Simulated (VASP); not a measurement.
# Na2GaCl3 in VASP: notebook

The runs below take Na2GaCl3 through relaxation of cell and atoms, with PBE.

Everything below comes from runs of VASP 6.6.1. Logs are shortened: lines on timing, memory, paths and dates and some standing lists are left out, and cuts for length are marked.

## Step 1: The cell of the first run

It takes space group P-4m2 (No. 115, tetragonal). Conventional cell: a = 4.814 Å, b = 4.814 Å, c = 6.571 Å, α = 90.00°, β = 90.00°, γ = 90.00°. Na (site symmetry 2mm) has 4 Cl at 2.69 to 2.79 Å and 4 Na at 3.41 Å within 3.5 Å. Within 4.5 Å of Ga (site symmetry -4m2) lie 12 Cl at 3.40 to 3.94 Å and 8 Na at 3.99 to 4.16 Å. Within 2.8 Å of Cl (site symmetry 2mm) lie 2 Cl at 1.98 to 2.61 Å and 4 Na at 2.69 to 2.79 Å. Cl (site symmetry -4m2) has 2 Cl at 1.98 Å within 2.6 Å.

The cell was generated, and may not be a known phase.

## Step 2: Relaxation of cell and atoms, PBE

File INCAR:

```
SYSTEM = Na2GaCl3
  PREC = Accurate
  ENCUT = 500
  EDIFF = 1E-7
  ISMEAR = 0
  SIGMA = 0.15
  LREAL = .FALSE.
  LASPH = .TRUE.
  NELM = 120
  ALGO = Normal
  ISIF = 3
  LWAVE = .FALSE.
  LCHARG = .FALSE.
  GGA = PE
  IBRION = 2
  NSW = 36
  EDIFFG = -0.08
  GGA_COMPAT = .FALSE.
  NELMIN = 4
```

File KPOINTS:

```
regular mesh
0
G
  3 3 2
  0 0 0
```

File POSCAR:

```
Na2GaCl3
1.0
    4.8139586900      0.0000000000      0.0000000000
    0.0000000000      4.8139586900      0.0000000000
    0.0000000000      0.0000000000      6.5714053300
Na Ga Cl
2 1 3
Direct
    0.0000000000      0.5000000000      0.4845007100
    0.5000000000      0.0000000000      0.5154992900
    0.0000000000      0.0000000000      0.0000000000
    0.5000000000      0.5000000000      0.6983096700
    0.5000000000      0.5000000000      0.3016903300
    0.5000000000      0.5000000000      0.0000000000
```

Potentials or basis: VASP PAW PBE potentials, release 64 (Na_pv, Ga_d, Cl).

Launch:

```bash
$ cat potpaw_PBE.64/Na_pv/POTCAR potpaw_PBE.64/Ga_d/POTCAR potpaw_PBE.64/Cl/POTCAR > POTCAR
$ mpirun -np 1 vasp_std > vasp.out
```

OUTCAR:

```text
SYSTEM = Na2GaCl3
   PREC = Accurate
   ENCUT = 500
   EDIFF = 1E-7
   ISMEAR = 0
   LREAL = .FALSE.
   LASPH = .TRUE.
   NELM = 120
   ISIF = 3
   GGA = PE
   IBRION = 2
   NSW = 36
   EDIFFG = -0.08
   NELMIN = 4

 ion  position               nearest neighbor table
   1  0.000  0.500  0.485-   5 2.69   5 2.69
   2  0.500  0.000  0.515-   4 2.69   4 2.69
   3  0.000  0.000  0.000-
   4  0.500  0.500  0.698-   6 1.98   5 2.61   2 2.69   2 2.69
   5  0.500  0.500  0.302-   6 1.98   4 2.61   1 2.69   1 2.69
   6  0.500  0.500  0.000-   4 1.98   5 1.98

  LATTYP: Found a simple tetragonal cell.
 ALAT       =     4.8139586900
 C/A-ratio  =     1.3650730621

  Lattice vectors:

 A1 = (   4.8139586900,   0.0000000000,   0.0000000000)
 A2 = (   0.0000000000,   4.8139586900,   0.0000000000)
 A3 = (   0.0000000000,   0.0000000000,   6.5714053300)

Analysis of symmetry for initial positions (statically):
=====================================================================
 Subroutine PRICEL returns:
 Original cell was already a primitive cell.

 Routine SETGRP: Setting up the symmetry group for a
 simple tetragonal supercell.

 Subroutine GETGRP returns: Found  8 space group operations
 (whereof  8 operations were pure point group operations)
 out of a pool of 16 trial point group operations.

The static configuration has the point symmetry D_2d.

Analysis of symmetry for dynamics (positions and initial velocities):
=====================================================================
 Subroutine PRICEL returns:
 Original cell was already a primitive cell.

 Routine SETGRP: Setting up the symmetry group for a
 simple tetragonal supercell.

 Subroutine GETGRP returns: Found  8 space group operations
 (whereof  8 operations were pure point group operations)
 out of a pool of 16 trial point group operations.

The dynamic configuration has the point symmetry D_2d.

 Subroutine INISYM returns: Found  8 space group operations
 (whereof  8 operations are pure point group operations),
 and found     1 'primitive' translations

----------------------------------------------------------------------------------------

                                     Primitive cell

  volume of cell :     152.2871

  direct lattice vectors                    reciprocal lattice vectors
     4.813958690  0.000000000  0.000000000     0.207729244  0.000000000  0.000000000
     0.000000000  4.813958690  0.000000000     0.000000000  0.207729244  0.000000000
     0.000000000  0.000000000  6.571405330     0.000000000  0.000000000  0.152174451

  length of vectors
     4.813958690  4.813958690  6.571405330     0.207729244  0.207729244  0.152174451

  position of ions in fractional coordinates (direct lattice)
     0.000000000  0.500000000  0.484500710
     0.500000000  0.000000000  0.515499290
     0.000000000  0.000000000  0.000000000
     0.500000000  0.500000000  0.698309670
     0.500000000  0.500000000  0.301690330
     0.500000000  0.500000000  0.000000000

  ion indices of the primitive-cell ions
   primitive index   ion index
                 1           1
                 2           2
                 3           3
                 4           4
                 5           5
                 6           6

----------------------------------------------------------------------------------------

 KPOINTS: regular mesh

Automatic generation of k-mesh.
 Grid dimensions read from file:
 generate k-points for:    3    3    2

 Generating k-lattice:

  Cartesian coordinates                     Fractional coordinates (reciprocal lattice)
     0.069243081  0.000000000  0.000000000     0.333333333  0.000000000  0.000000000
     0.000000000  0.069243081  0.000000000     0.000000000  0.333333333  0.000000000
     0.000000000  0.000000000  0.076087226     0.000000000  0.000000000  0.500000000

  Length of vectors
     0.069243081  0.069243081  0.076087226

  Shift w.r.t. Gamma in fractional coordinates (k-lattice)
     0.000000000  0.000000000  0.000000000

 Subroutine IBZKPT returns following result:
 ===========================================

 Found      6 irreducible k-points:

 Following reciprocal coordinates:
            Coordinates               Weight
  0.000000  0.000000  0.000000      1.000000
  0.333333  0.000000  0.000000      4.000000
  0.333333  0.333333  0.000000      4.000000
  0.000000  0.000000  0.500000      1.000000
  0.333333  0.000000  0.500000      4.000000
  0.333333  0.333333  0.500000      4.000000
   k-points           NKPTS =      6   k-points in BZ     NKDIM =      6   number of bands    NBANDS=     28
   number of dos      NEDOS =    301   number of ions     NIONS =      6
   total plane-waves  NPLWV =  62208
   dimension x,y,z NGX =    36 NGY =   36 NGZ =   48
   dimension x,y,z NGXF=    72 NGYF=   72 NGZF=   96
   ions per type =               2   1   3
   NGX,Y,Z   is equivalent  to a cutoff of  12.43, 12.43, 12.14 a.u.
   NGXF,Y,Z  is equivalent  to a cutoff of  24.86, 24.86, 24.29 a.u.
 SYSTEM =  Na2GaCl3
   PREC   = accura    normal or accurate (medium, high low for compatibility)
   ISTART =      0    job   : 0-new  1-cont  2-samecut
   ICHARG =      2    charge: 1-file 2-atom 10-const
   ISPIN  =      1    spin polarized calculation?
   LNONCOLLINEAR =      F non collinear calculations
   LSORBIT =      F    spin-orbit coupling
   LASPH  =      T    aspherical Exc in radial PAW
   ENCUT  =  500.0 eV  36.75 Ry    6.06 a.u.   8.78  8.78 11.98*2*pi/ulx,y,z
   NELM   =    120;   NELMIN=  4; NELMDL= -5     # of ELM steps
   EDIFF  = 0.1E-06   stopping-criterion for ELM
   LREAL  =      F    real-space projection
   EDIFFG = -.8E-01   stopping-criterion for IOM
   NSW    =     36    number of steps for IOM
   IBRION =      2    ionic relax: 0-MD 1-quasi-New 2-CG
   NFREE  =      1    steps in history (QN), initial steepest desc. (CG)
   ISIF   =      3    stress and relaxation
   ISYM   =      2    0-nonsym 1-usesym 2-fastsym
   POTIM  = 0.5000    time-step for ionic-motion
   TEBEG  =    0.0;   TEEND  =   0.0 temperature during run
   PSTRESS=    0.0 pullay stress
   NELECT =      48.0000    total number of electrons
   NUPDOWN=      -1.0000    fix difference up-down
   EMIN   =  10.00;   EMAX   =-10.00  energy-range for DOS
   EFERMI =   0.00;   METHOD = LEGACY
   ISMEAR =     0;   SIGMA  =   0.15  broadening in eV -4-tet -1-fermi 0-gaus
   EFERMI_NEDOS =   21; number of points for ismear=-14 and -15
   IALGO  =     38    algorithm
   IMIX   =      4    mixing-type and parameters
     AMIX     =   0.40;   BMIX     =  1.00
     AMIX_MAG =   1.60;   BMIX_MAG =  1.00
  volume/ion in A,a.u.               =      25.38       171.28
  Fermi-wavevector in a.u.,A,eV,Ry     =   1.114126  2.105393 16.888591  1.241276
  Thomas-Fermi vector in A             =   2.250718
   LORBIT       =      0    0 simple, 1 ext, 2 COOP (PROOUT), +10 PAW based schemes
   GGA     = PE    functional components
   LHFCALC =     F    Hartree Fock is set to
   AEXX    =    0.0000 exact exchange contribution
   IVDW    =     0    specifies the selected vdW correction
   LEPSILON=     F    determine dielectric tensor
   LRPA    =     F    only Hartree local field effects (RPA)
 conjugate gradient relaxation of ions
 non-spin polarized calculation
 Gauss-broadening in eV      SIGMA  =   0.15
  energy-cutoff  :      500.00
  volume of cell :      152.29
 maximum number of plane-waves:      3888
 NGX is ok and might be reduce to    36

--------------------------------------- Ionic step        1  -------------------------------------------

 number of electron      47.9999982 magnetization

 Free energy of the ion-electron system (eV)
  ---------------------------------------------------
  ext. energy  EPLUGINS =         0.00000000
  ---------------------------------------------------
  free energy    TOTEN  =       -10.22914401 eV

  energy without entropy =      -10.19304298  energy(sigma->0) =      -10.21109349

------------------------ aborting loop because EDIFF is reached ----------------------------------------

  FORCE on cell =-STRESS in cart. coord.  units (eV):
  Direction    XX          YY          ZZ          XY          YZ          ZX
  --------------------------------------------------------------------------------------
  -------------------------------------------------------------------------------------
  Total        2.6897845      2.6897845     26.2132032      0.0000000      0.0000000      0.0000000
  in kB       28.2986093     28.2986093    275.7831338      0.0000000      0.0000000      0.0000000
  external PRESSURE =     110.7934508 kB  Pullay stress =       0.0000000 kB
[... 101 lines left out ...]
  FREE ENERGIE OF THE ION-ELECTRON SYSTEM (eV)
  ---------------------------------------------------
  free  energy   TOTEN  =       -15.3058848576 eV

  energy  without entropy=      -15.2746700789  energy(sigma->0) =      -15.29027747

 E-fermi :  -0.5691     XC(G=0):  -6.2613

 val. band max:       -1.3410961925   @ k =   0.3333   0.3333   0.0000
 cond. band min:       0.3531744908   @ k =   0.0000   0.0000   0.5000
 fundamental gap:      1.6942706833
 Fermi energy:        -0.5690753606

 k-point     1 :       0.0000    0.0000    0.0000
  band No.  band energies     occupation
      1     -25.4046      2.00000
      2     -25.4046      2.00000
      3     -25.2081      2.00000
      4     -25.2081      2.00000
      5     -25.2004      2.00000
      6     -25.1859      2.00000
[... 175 lines left out ...]
     27       2.9040      0.00000
     28       3.7863      0.00000

[... ionic steps 4 to 9 ...]

--------------------------------------- Ionic step       10  -------------------------------------------

 number of electron      48.0000017 magnetization

------------------------ aborting loop because EDIFF is reached ----------------------------------------

  FORCE on cell =-STRESS in cart. coord.  units (eV):
  Direction    XX          YY          ZZ          XY          YZ          ZX
  --------------------------------------------------------------------------------------
  -------------------------------------------------------------------------------------
  Total        0.1641207      0.1641207     -0.3174382      0.0000000      0.0000000     -0.0000000
  in kB        1.3888131      1.3888131     -2.6862074      0.0000000      0.0000000     -0.0000000
  external PRESSURE =       0.0304729 kB  Pullay stress =       0.0000000 kB
[... 65 lines left out ...]
  energy  without entropy=      -17.0467904723  energy(sigma->0) =      -17.04679047

--------------------------------------- Ionic step       12  -------------------------------------------

 number of electron      47.9999894 magnetization

 Free energy of the ion-electron system (eV)
  ---------------------------------------------------
  ext. energy  EPLUGINS =         0.00000000
  ---------------------------------------------------
  free energy    TOTEN  =       -17.05158646 eV

  energy without entropy =      -17.05158646  energy(sigma->0) =      -17.05158646

 E-fermi :   0.6737     XC(G=0):  -7.1060

 val. band max:       -0.0269997121   @ k =   0.3333   0.0000   0.5000
 cond. band min:       1.4639736493   @ k =   0.0000   0.0000   0.5000
 fundamental gap:      1.4909733614
 Fermi energy:         0.6737329428

 k-point     1 :       0.0000    0.0000    0.0000
  band No.  band energies     occupation
      1     -24.3174      2.00000
      2     -24.3174      2.00000
      3     -24.1094      2.00000
      4     -24.0894      2.00000
      5     -24.0894      2.00000
      6     -24.0702      2.00000
[... 208 lines left out ...]
  FREE ENERGIE OF THE ION-ELECTRON SYSTEM (eV)
  ---------------------------------------------------
  free  energy   TOTEN  =       -17.0515864565 eV

  energy  without entropy=      -17.0515864565  energy(sigma->0) =      -17.05158646

 reached required accuracy - stopping structural energy minimisation
```

Wall time 4 min (1 thread of Intel Xeon 8481C, shared host); peak memory 0.25 GiB.

What came out:

| Quantity | Value |
| --- | --- |
| Free energy | -17.0516 eV |
| Relaxed volume | 30.64 Å³/atom |
| Relaxed cell | a = 4.293 Å, b = 4.293 Å, c = 9.977 Å, α = 90.00°, β = 90.00°, γ = 90.00° |
| Space group after relaxing (to 0.1 Å) | P-4m2 (No. 115) |
| Energy gained by relaxing | 1137.1 meV/atom |
| Ionic steps | 12 |
| Pressure after relaxing | 0.2 GPa |
| Largest force after relaxing | 0.078 eV/Å |
| Band gap on the k mesh | 1.49 eV (least direct gap 2.03 eV) |

Forces on the atoms (eV/Å):
```
Na   0.000  0.000  0.078
Na   0.000  0.000 -0.078
Ga   0.000  0.000  0.000
Cl   0.000  0.000 -0.001
Cl   0.000  0.000  0.001
Cl   0.000  0.000  0.000
```

Step by step:
| step | energy change (eV) | largest force (eV/Å) | pressure (GPa) | volume (Å³) |
| --- | --- | --- | --- | --- |
| 1 | 0.0000 | 3.2742 | 11.08 | 152.29 |
| 2 | -4.2303 | 0.3783 | 1.35 | 192.45 |
| 3 | -5.0767 | 0.3997 | 0.26 | 213.94 |
| 4 | -5.6076 | 0.7654 | -2.26 | 259.31 |
| 5 | -5.6338 | 0.7905 | -1.98 | 254.00 |
| 6 | -6.2641 | 0.1237 | -2.81 | 236.84 |
| 7 | -6.3593 | 0.0589 | -3.16 | 229.84 |
| 8 | -6.7489 | 0.6702 | 0.26 | 190.47 |
| 9 | -6.7499 | 0.6296 | 0.06 | 192.07 |
| 10 | -6.7925 | 0.3654 | 0.00 | 189.33 |
| 11 | -6.8176 | 0.0811 | -0.04 | 184.84 |
| 12 | -6.8224 | 0.0785 | 0.19 | 183.82 |

Final structure:
```cif
data_structure
_symmetry_space_group_name_H-M 'P 1'
_symmetry_Int_Tables_number 1
_cell_length_a 4.2925
_cell_length_b 4.2925
_cell_length_c 9.9765
_cell_angle_alpha 90.000
_cell_angle_beta 90.000
_cell_angle_gamma 90.000
_cell_volume 183.82
loop_
_atom_site_label
_atom_site_type_symbol
_atom_site_fract_x
_atom_site_fract_y
_atom_site_fract_z
_atom_site_occupancy
Na1 Na 0.00000 0.50000 0.48867 1
Na2 Na 0.50000 0.00000 0.51133 1
Ga1 Ga 0.00000 0.00000 0.00000 1
Cl1 Cl 0.50000 0.50000 0.66420 1
Cl2 Cl 0.50000 0.50000 0.33580 1
Cl3 Cl 0.50000 0.50000 0.00000 1
```

Caveat: the k points lie up to 0.49 Å⁻¹ apart in the final cell; the volume moved by over 15 % at a fixed basis, so the end points are rough; the relaxation stopped at a loose force limit of 0.08 eV/Å, so its end isn't a converged minimum.

## Step 3: Relaxation of cell and atoms, PBE

This run uses another cell than the first one, of 29.26 Å³/atom.

File INCAR:

```
PREC = Accurate
ENCUT = 500
EDIFF = 1E-7
ISMEAR = 0
SIGMA = 0.15
LREAL = F
LASPH = T
NELM = 120
ALGO = Normal
ISIF = 3
LWAVE = F
LCHARG = F
GGA = PE
IBRION = 2
NSW = 36
EDIFFG = -0.08
GGA_COMPAT = F
NELMIN = 4
```

File KPOINTS:

```
regular mesh
0
Gamma
  3 3 1
```

File POSCAR:

```
Na2GaCl3
1.0
    3.8132210700      0.0000000000      0.0000000000
    0.0000000000      3.8132210700      0.0000000000
    0.0000000000      0.0000000000     12.0746167600
Na Ga Cl
2 1 3
Direct
    0.0000000000      0.0000000000      0.3334420000
    0.0000000000      0.0000000000      0.6665580000
    0.0000000000      0.0000000000      0.0000000000
    0.5000000000      0.5000000000      0.1787200000
    0.5000000000      0.5000000000      0.5000000000
    0.5000000000      0.5000000000      0.8212800000
```

Potentials or basis: VASP PAW PBE potentials, release 64 (Na_pv, Ga_d, Cl).

Launch:

```bash
$ cat potpaw_PBE.64/Na_pv/POTCAR potpaw_PBE.64/Ga_d/POTCAR potpaw_PBE.64/Cl/POTCAR > POTCAR
$ mpirun -np 1 vasp_std > vasp.out
```

Run time: 52 s. Hardware: 1 thread of Intel Xeon 8481C, shared host; peak memory 0.26 GiB.

It converged, with:

* Free energy: -18.7661 eV
* Relaxed volume: 22.88 Å³/atom
* Relaxed cell: a = 3.575 Å, b = 3.575 Å, c = 10.745 Å, α = 90.00°, β = 90.00°, γ = 90.00°
* Space group after relaxing (to 0.1 Å): P4/mmm (No. 123)
* Energy gained by relaxing: 92.0 meV/atom
* Ionic steps: 4
* Pressure after relaxing: 0.2 GPa
* Largest force after relaxing: 0.073 eV/Å
* Band gap on the k mesh: 3.60 eV (least direct gap 3.86 eV)

Forces on the atoms (eV/Å):
```
Na   0.000  0.000  0.073
Na   0.000  0.000 -0.073
Ga   0.000  0.000  0.000
Cl   0.000  0.000 -0.060
Cl   0.000  0.000  0.000
Cl   0.000  0.000  0.060
```

Stress tensor (GPa, compression positive):
```
0.10 0.00 0.00
0.00 0.10 0.00
0.00 0.00 0.41
```

Step by step:
| step | energy change (eV) | largest force (eV/Å) | pressure (GPa) | volume (Å³) |
| --- | --- | --- | --- | --- |
| 1 | 0.0000 | 0.1227 | -3.51 | 175.57 |
| 2 | -0.3350 | 0.1026 | -2.64 | 159.76 |
| 3 | -0.5407 | 0.0784 | -0.78 | 142.96 |
| 4 | -0.5520 | 0.0728 | 0.21 | 137.30 |

Final structure:
```
Na Ga Cl
1.0
     3.57460    0.00000    0.00000
     0.00000    3.57460    0.00000
     0.00000    0.00000   10.74483
Na Ga Cl
2 1 3
Direct
  0.00000 0.00000 0.33444
  0.00000 0.00000 0.66556
  0.00000 0.00000 0.00000
  0.50000 0.50000 0.17743
  0.50000 0.50000 0.50000
  0.50000 0.50000 0.82257
```

Levels at points of the mesh, in eV from the valence-band top:
```
           k point  band 22  band 23  band 24  band 25  band 26  band 27
(0.00, 0.00, 0.00)    -0.45    -0.26    -0.26     3.60     4.84     7.21
```

Caveat: the k points lie up to 0.59 Å⁻¹ apart in the final cell; the volume moved by over 15 % at a fixed basis, so the end points are rough; the relaxation stopped at a loose force limit of 0.08 eV/Å, so its end isn't a converged minimum. A k mesh can miss the band edges.
